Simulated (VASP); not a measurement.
Crystal: Hf3TiN3.

```
Hf Ti N
1.0
     6.17578    0.00000    0.00000
    -3.08789    5.34838    0.00000
     0.00000    0.00000    3.82085
Hf Ti N
3 1 3
Direct
  0.50000 0.00000 0.50000
  0.00000 0.50000 0.50000
  0.50000 0.50000 0.50000
  0.00000 0.00000 0.50000
  0.50000 0.00000 0.00000
  0.00000 0.50000 0.00000
  0.50000 0.50000 0.00000
```

The cell was generated, and may not be a known phase.

* Program: VASP 6.6.1
* Task: relaxation of cell and atoms
* Functional: PBE
* Potentials or basis: VASP PAW PBE potentials, release 64 (Hf_pv, Ti_sv, N)
* Cutoff: 600 eV
* k mesh: 3 × 3 × 4
* Occupations: gaussian, width 0.2 eV
* Spin: collinear spin
* Starting moments: [0.0, 0.0, 0.0, 1.0, 0.0, 0.0, 0.0] μB

At the start: pressure 15.0 GPa; volume 18.03 Å³/atom.

Question: Where does the relaxation end?

Answer: Over 9 steps the energy falls by 113.8 meV/atom and the volume is 20.31 Å³/atom (+12.6 %); space group P6/mmm (No. 191, to 0.1 Å) before and after; moment 0.00 μB per cell.

Step by step:
```
step  energy change (eV)  largest force (eV/Å)  pressure (GPa)  volume (Å³)
   1              0.0000                0.0000           15.04       126.20
   2              1.1459                0.0000          -14.50       159.05
   3             -0.7476                0.0000            0.17       138.23
   4             -0.7528                0.0000            1.11       137.30
   5             -0.7527                0.0000            1.35       137.07
   6             -0.7908                0.0000            0.71       140.03
   7             -0.7960                0.0000            0.41       141.69
   8             -0.7936                0.0000           -0.80       143.08
   9             -0.7969                0.0000            0.00       142.16
```

Final structure:
```xyz
7
Lattice="6.3915 0.0000 0.0000 -3.1958 5.5352 0.0000 0.0000 0.0000 4.0184" Properties=species:S:1:pos:R:3 pbc="T T T"
Hf    3.1958    0.0000    2.0092
Hf   -1.5979    2.7676    2.0092
Hf    1.5979    2.7676    2.0092
Ti    0.0000    0.0000    2.0092
N     0.0000    5.5352    0.0000
N    -1.5979    2.7676    0.0000
N     1.5979    2.7676    0.0000
```

Caveat: the k points lie up to 0.39 Å⁻¹ apart in the final cell.

The PBE cell relaxation behind this (7 atoms in its input) took 26 min on one MPI rank of virtual AMD Turin. Command: `mpirun -np 1 vasp_std > vasp.out`. The host was shared, so the time is rough.
